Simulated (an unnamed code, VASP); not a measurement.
## Mg2CdO3: VASP beside the unnamed code

```
CELL_PARAMETERS angstrom
3.11810 0.00000 0.00000
-1.55905 2.70035 0.00000
0.00000 0.00000 7.78630
ATOMIC_POSITIONS crystal
Mg 0.33333 0.66667 0.65626
Mg 0.66667 0.33333 0.34374
Cd 0.00000 0.00000 0.00000
O 0.00000 0.00000 0.50000
O 0.33333 0.66667 0.19497
O 0.66667 0.33333 0.80503
```

Alike in both runs: functional PBE; k mesh 12 × 12 × 4; occupations gaussian, width 0.02 eV; no spin polarisation.

The unnamed code relaxed the structure, and its values are those at the end. VASP's run is a single point on that final structure, the one shown.

|  | VASP | unnamed code |
| --- | --- | --- |
| version | VASP 6.6.1 | unnamed code |
| potentials or method | VASP PAW PBE potentials, release 64 (Mg_sv, Cd_sv_GW, O) | scalar-relativistic, plane waves, PAW |
| plane-wave cutoff (eV) | 840 | 420 |
| valence electrons in the cell | 58 | 58 |

The unnamed code gave:

```
gap on the k mesh at the Fermi level (eV) : 1.95
least direct gap on the mesh (eV)         : 2.09
pressure (GPa)                            : 0.0
rms of the force components (eV/Å)        : 0.001
```

**Question.** Which values does VASP return?

**Answer.** gap on the k mesh at the Fermi level (eV): 1.94; least direct gap on the mesh (eV): 2.09; pressure (GPa): -0.1; rms of the force components (eV/Å): 0.005.

The functional is the same, so the differences come from potentials, cutoffs and numerics.

How long it took:

- unnamed code: 33 s of wall time on 1 thread of an Arm Neoverse N1, started by `dft run input.yaml --threads 1 --pin off --max-ram 2560MiB --backend cpu --events-out ev --progress --plain --runs-dir out`.

Each time is that of a single run on a host shared with other jobs, which can slow it. The unnamed code's time covers its whole relaxation, of 2 steps. The unnamed code was a development build. These times show the scale of the cost.
